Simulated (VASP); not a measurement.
# Zr3S2 (R32) in VASP: a series of runs

Runs on Zr3S2. Level: PBEsol. Tasks: single point.

Everything below comes from runs of VASP 6.6.1. Logs are shortened: lines on timing, memory, paths and dates and some standing lists are left out, and cuts for length are marked.

### 1 The cell of the first run

The structure is trigonal, space group R32 (No. 155). Conventional cell: a = 5.586 Å, b = 5.586 Å, c = 9.789 Å, α = 90.00°, β = 90.00°, γ = 120.00°. Zr (site symmetry 2) has 4 S at 2.48 to 2.49 Å and 8 Zr at 3.20 to 3.27 Å within 3.3 Å. S (site symmetry 3) has 6 Zr at 2.48 to 2.49 Å and 4 S at 3.23 Å within 3.3 Å.

### 2 Single point, PBEsol (strain -0.025 along x and y, -0.050 along z)

Contents of INCAR:

```
  ALGO = Normal
  EDIFF = 1E-7
  ENCUT = 520
  GGA = PS
  ISIF = 2
  ISMEAR = 0
  LASPH = True
  LCHARG = False
  LREAL = False
  LWAVE = False
  NBANDS = 32
  NELM = 80
  PREC = Accurate
  SIGMA = 0.15
```

Contents of KPOINTS:

```
k-points
0
Gamma
  12 12 12
```

Contents of POSCAR:

```
Zr3S2
1.0
    2.7929586191      1.6125154106      3.2629628141
   -2.7929586191      1.6125154106      3.2629628141
    0.0000000000     -3.2250308212      3.2629628142
Zr S
3 2
Direct
    0.1618381745      0.8381618255      0.5000000000
    0.5000000000      0.1618381745      0.8381618255
    0.8381618255      0.5000000000      0.1618381745
    0.3349612447      0.3349612447      0.3349612447
    0.6650387553      0.6650387553      0.6650387553
```

Potentials or basis: VASP PAW PBE potentials, release 64 (Zr_sv, S).

Command:

```sh
$ cat potpaw_PBE.64/Zr_sv/POTCAR potpaw_PBE.64/S/POTCAR > POTCAR
$ mpirun -np 1 vasp_std > vasp.out
```

OUTCAR:

```text
EDIFF = 1E-7
   ENCUT = 520
   GGA = PS
   ISIF = 2
   ISMEAR = 0
   LASPH = True
   LREAL = False
   NELM = 80
   PREC = Accurate

 ion  position               nearest neighbor table
   1  0.162  0.838  0.500-   4 2.48   5 2.48   5 2.49   4 2.49   3 3.20   2 3.20   3 3.20   2 3.20
                             3 3.26   2 3.26   3 3.27   2 3.27
   2  0.500  0.162  0.838-   5 2.48   4 2.48   5 2.49   4 2.49   3 3.20   3 3.20   1 3.20   1 3.20
                             3 3.26   1 3.26   1 3.27   3 3.27
   3  0.838  0.500  0.162-   4 2.48   5 2.48   4 2.49   5 2.49   2 3.20   2 3.20   1 3.20   1 3.20
                             2 3.26   1 3.26   1 3.27   2 3.27
   4  0.335  0.335  0.335-   1 2.48   3 2.48   2 2.48   3 2.49   1 2.49   2 2.49
   5  0.665  0.665  0.665-   1 2.48   2 2.48   3 2.48   2 2.49   1 2.49   3 2.49

  LATTYP: Found a trigonal (rhomboedric) cell.
 ALAT       =     4.5877827023
 COS(alpha) =     0.2587694360

  Lattice vectors:

 A1 = (   2.7929586191,   1.6125154106,   3.2629628141)
 A2 = (  -2.7929586191,   1.6125154106,   3.2629628141)
 A3 = (   0.0000000000,  -3.2250308212,   3.2629628142)

Analysis of symmetry for initial positions (statically):
=====================================================================
 Subroutine PRICEL returns:
 Original cell was already a primitive cell.

 Routine SETGRP: Setting up the symmetry group for a
 trigonal (rhombohedral) supercell.

 Subroutine GETGRP returns: Found  6 space group operations
 (whereof  6 operations were pure point group operations)
 out of a pool of 12 trial point group operations.

The static configuration has the point symmetry D_3 .

Analysis of symmetry for dynamics (positions and initial velocities):
=====================================================================
 Subroutine PRICEL returns:
 Original cell was already a primitive cell.

 Routine SETGRP: Setting up the symmetry group for a
 trigonal (rhombohedral) supercell.

 Subroutine GETGRP returns: Found  6 space group operations
 (whereof  6 operations were pure point group operations)
 out of a pool of 12 trial point group operations.

The dynamic configuration has the point symmetry D_3 .

 Subroutine INISYM returns: Found  6 space group operations
 (whereof  6 operations are pure point group operations),
 and found     1 'primitive' translations

----------------------------------------------------------------------------------------

                                     Primitive cell

  volume of cell :      88.1722

  direct lattice vectors                    reciprocal lattice vectors
     2.792958619  1.612515411  3.262962814     0.179021628  0.103358185  0.102156645
    -2.792958619  1.612515411  3.262962814    -0.179021628  0.103358185  0.102156645
     0.000000000 -3.225030821  3.262962814     0.000000000 -0.206716371  0.102156645

  length of vectors
     4.587782702  4.587782702  4.587782702     0.230581088  0.230581088  0.230581088

  position of ions in fractional coordinates (direct lattice)
     0.161838174  0.838161826  0.500000000
     0.500000000  0.161838174  0.838161826
     0.838161826  0.500000000  0.161838174
     0.334961245  0.334961245  0.334961245
     0.665038755  0.665038755  0.665038755

  ion indices of the primitive-cell ions
   primitive index   ion index
                 1           1
                 2           2
                 3           3
                 4           4
                 5           5

----------------------------------------------------------------------------------------

 KPOINTS: k-points

Automatic generation of k-mesh.
 Grid dimensions read from file:
 generate k-points for:   12   12   12

 Generating k-lattice:

  Cartesian coordinates                     Fractional coordinates (reciprocal lattice)
     0.014918469  0.008613182  0.008513054     0.083333333 -0.000000000  0.000000000
    -0.014918469  0.008613182  0.008513054    -0.000000000  0.083333333  0.000000000
     0.000000000 -0.017226364  0.008513054     0.000000000  0.000000000  0.083333333

  Length of vectors
     0.019215091  0.019215091  0.019215091

  Shift w.r.t. Gamma in fractional coordinates (k-lattice)
     0.000000000  0.000000000  0.000000000

 Subroutine IBZKPT returns following result:
 ===========================================

 Found    189 irreducible k-points:

 Following reciprocal coordinates:
            Coordinates               Weight
  0.000000  0.000000  0.000000      1.000000
  0.083333 -0.000000  0.000000      6.000000
  0.166667  0.000000  0.000000      6.000000
  0.250000 -0.000000  0.000000      6.000000
  0.333333 -0.000000  0.000000      6.000000
  0.416667 -0.000000  0.000000      6.000000
[... 16 lines left out ...]
  0.500000  0.166667  0.000000     12.000000
 -0.416667  0.166667  0.000000     12.000000
 [... further k-points ...]
   k-points           NKPTS =    189   k-points in BZ     NKDIM =    189   number of bands    NBANDS=     32
   number of dos      NEDOS =    301   number of ions     NIONS =      5
   total plane-waves  NPLWV =  46656
   dimension x,y,z NGX =    36 NGY =   36 NGZ =   36
   dimension x,y,z NGXF=    72 NGYF=   72 NGZF=   72
   ions per type =               3   2
   NGX,Y,Z   is equivalent  to a cutoff of  13.05, 13.05, 13.05 a.u.
   NGXF,Y,Z  is equivalent  to a cutoff of  26.09, 26.09, 26.09 a.u.
 SYSTEM =  unknown system
   PREC   = accura    normal or accurate (medium, high low for compatibility)
   ISTART =      0    job   : 0-new  1-cont  2-samecut
   ICHARG =      2    charge: 1-file 2-atom 10-const
   ISPIN  =      1    spin polarized calculation?
   LNONCOLLINEAR =      F non collinear calculations
   LSORBIT =      F    spin-orbit coupling
   LASPH  =      T    aspherical Exc in radial PAW
   ENCUT  =  520.0 eV  38.22 Ry    6.18 a.u.   8.53  8.53  8.53*2*pi/ulx,y,z
   NELM   =     80;   NELMIN=  2; NELMDL= -5     # of ELM steps
   EDIFF  = 0.1E-06   stopping-criterion for ELM
   LREAL  =      F    real-space projection
   EDIFFG = 0.1E-05   stopping-criterion for IOM
   NSW    =      0    number of steps for IOM
   IBRION =     -1    ionic relax: 0-MD 1-quasi-New 2-CG
   NFREE  =      0    steps in history (QN), initial steepest desc. (CG)
   ISIF   =      2    stress and relaxation
   ISYM   =      2    0-nonsym 1-usesym 2-fastsym
   POTIM  = 0.5000    time-step for ionic-motion
   TEBEG  =    0.0;   TEEND  =   0.0 temperature during run
   PSTRESS=    0.0 pullay stress
   NELECT =      48.0000    total number of electrons
   NUPDOWN=      -1.0000    fix difference up-down
   EMIN   =  10.00;   EMAX   =-10.00  energy-range for DOS
   EFERMI =   0.00;   METHOD = LEGACY
   ISMEAR =     0;   SIGMA  =   0.15  broadening in eV -4-tet -1-fermi 0-gaus
   EFERMI_NEDOS =   21; number of points for ismear=-14 and -15
   IALGO  =     38    algorithm
   IMIX   =      4    mixing-type and parameters
     AMIX     =   0.40;   BMIX     =  1.00
     AMIX_MAG =   1.60;   BMIX_MAG =  1.00
  volume/ion in A,a.u.               =      17.63       119.00
  Fermi-wavevector in a.u.,A,eV,Ry     =   1.336733  2.526059 24.311639  1.786855
  Thomas-Fermi vector in A             =   2.465337
   LORBIT       =      0    0 simple, 1 ext, 2 COOP (PROOUT), +10 PAW based schemes
   GGA     = PS    functional components
   LHFCALC =     F    Hartree Fock is set to
   AEXX    =    0.0000 exact exchange contribution
   IVDW    =     0    specifies the selected vdW correction
   LEPSILON=     F    determine dielectric tensor
   LRPA    =     F    only Hartree local field effects (RPA)
 non-spin polarized calculation
 Gauss-broadening in eV      SIGMA  =   0.15
  energy-cutoff  :      520.00
  volume of cell :       88.17
 maximum number of plane-waves:      2401
 NGX is ok and might be reduce to    36

 number of electron      47.9999998 magnetization

 Free energy of the ion-electron system (eV)
  ---------------------------------------------------
  ext. energy  EPLUGINS =         0.00000000
  ---------------------------------------------------
  free energy    TOTEN  =       -41.45039549 eV

  energy without entropy =      -41.42319443  energy(sigma->0) =      -41.43679496

 E-fermi :  10.4441     XC(G=0): -11.7109

 val. band max:       10.4428966689   @ k =   0.0833   0.0833   0.0000
 cond. band min:      10.4458503773   @ k =   0.5000   0.0833   0.0833
 fundamental gap:      0.0029537083
 Fermi energy:        10.4441073609

 k-point     1 :       0.0000    0.0000    0.0000
  band No.  band energies     occupation
      1     -38.1639      2.00000
      2     -38.0183      2.00000
      3     -38.0183      2.00000
      4     -16.5208      2.00000
      5     -16.5067      2.00000
      6     -16.4980      2.00000
[... 24 lines left out ...]
     31      14.3107      0.00000
     32      14.8574      0.00000

 k-point     2 :       0.0833   -0.0000    0.0000
  band No.  band energies     occupation
      1     -38.1613      2.00000
      2     -38.0230      2.00000
      3     -38.0162      2.00000
      4     -16.5678      2.00000
      5     -16.5404      2.00000
      6     -16.5052      2.00000
[... 24 lines left out ...]
     31      14.5062      0.00000
     32      14.9330      0.00000

 k-point     3 :       0.1667    0.0000    0.0000
  band No.  band energies     occupation
      1     -38.1536      2.00000
      2     -38.0307      2.00000
      3     -38.0160      2.00000
      4     -16.6140      2.00000
      5     -16.5819      2.00000
      6     -16.5263      2.00000
[... 24 lines left out ...]
     31      14.6569      0.00000
     32      14.9539      0.00000

 k-point     4 :       0.2500   -0.0000    0.0000
  band No.  band energies     occupation
      1     -38.1416      2.00000
      2     -38.0416      2.00000
      3     -38.0168      2.00000
      4     -16.6398      2.00000
      5     -16.6191      2.00000
      6     -16.5457      2.00000
[... 654 lines left out ...]
     31      14.6024      0.00000
     32      14.9350      0.00000

 k-point    23 :       0.5000    0.1667    0.0000
  band No.  band energies     occupation
      1     -38.0937      2.00000
      2     -38.0789      2.00000
      3     -38.0264      2.00000
      4     -16.6869      2.00000
      5     -16.6243      2.00000
      6     -16.5877      2.00000
[... 24 lines left out ...]
     31      14.3688      0.00000
     32      14.8068      0.00000

 k-point    24 :      -0.4167    0.1667    0.0000
  band No.  band energies     occupation
      1     -38.0952      2.00000
      2     -38.0752      2.00000
      3     -38.0289      2.00000
      4     -16.6587      2.00000
      5     -16.6300      2.00000
      6     -16.5639      2.00000
[... 24 lines left out ...]
     31      14.1255      0.00000
     32      14.6902      0.00000

 [... further k-points ...]

------------------------ aborting loop because EDIFF is reached ----------------------------------------

  FORCE on cell =-STRESS in cart. coord.  units (eV):
  Direction    XX          YY          ZZ          XY          YZ          ZX
  --------------------------------------------------------------------------------------
  -------------------------------------------------------------------------------------
  Total        8.4650658      8.4650658     11.4389948      0.0000000     -0.0000000      0.0000000
  in kB      153.8187116    153.8187116    207.8579771      0.0000000     -0.0000000      0.0000000
  external PRESSURE =     171.8318001 kB  Pullay stress =       0.0000000 kB

 VOLUME and BASIS-vectors are now :
 -----------------------------------------------------------------------------
  energy-cutoff  :      520.00
  volume of cell :       88.17
      direct lattice vectors                 reciprocal lattice vectors
     2.792958619  1.612515411  3.262962814     0.179021628  0.103358185  0.102156645
    -2.792958619  1.612515411  3.262962814    -0.179021628  0.103358185  0.102156645
     0.000000000 -3.225030821  3.262962814     0.000000000 -0.206716371  0.102156645

 POSITION                                       TOTAL-FORCE (eV/Angst)
 -----------------------------------------------------------------------------------
     -1.88894      0.00000      4.89444        -0.346359      0.000000     -0.000000
      0.94447     -1.63587      4.89444         0.173180     -0.299956      0.000000
      0.94447      1.63587      4.89444         0.173180      0.299956     -0.000000
      0.00000      0.00000      3.27890         0.000000     -0.000000      0.048514
      0.00000      0.00000      6.50999         0.000000      0.000000     -0.048514
 -----------------------------------------------------------------------------------
    total drift:                               -0.000000     -0.000000      0.000000

  FREE ENERGIE OF THE ION-ELECTRON SYSTEM (eV)
  ---------------------------------------------------
  free  energy   TOTEN  =       -41.4503954867 eV

  energy  without entropy=      -41.4231944263  energy(sigma->0) =      -41.43679496
```

Run time: 5.5 min. Hardware: 1 thread of AMD EPYC 9R45 (Zen 5), shared host; peak memory 0.48 GiB.

What came out:

```
Free energy            : -41.4504 eV
Pressure               : 17.2 GPa
Largest force          : 0.346 eV/Å
Band gap on the k mesh : zero (bands 24 and 25 overlap by 0.28 eV)
```

Forces in eV/Å, atoms in the order of the input:
```
Zr  -0.346  0.000  0.000
Zr   0.173 -0.300  0.000
Zr   0.173  0.300  0.000
S    0.000  0.000  0.049
S    0.000  0.000 -0.049
```

Levels at points of the mesh, in eV from the Fermi level:
```csv
k point,band 21,band 22,band 23,band 24,band 25,band 26,band 27,band 28
"(0.00, 0.00, 0.00)",-2.83,-2.26,0.16,0.16,0.77,0.77,2.59,3.25
"(0.50, 0.00, 0.00)",-1.31,-1.28,-1.09,-0.86,-0.02,1.14,1.98,2.19
"(0.50, 0.50, 0.00)",-2.31,-1.52,-0.88,-0.30,0.04,0.95,2.14,2.29
"(0.50, 0.50, 0.50)",-0.86,-0.32,-0.32,-0.23,0.22,0.22,1.20,1.20
```

Caveat: the cell differs from its parent crystal (strain -0.025 along x and y, -0.050 along z); the stress differs along the axes, from 15 to 21 GPa; the PAW data sets were made with another functional, which shifts forces and pressure a little.

[end of part 1 of 2]
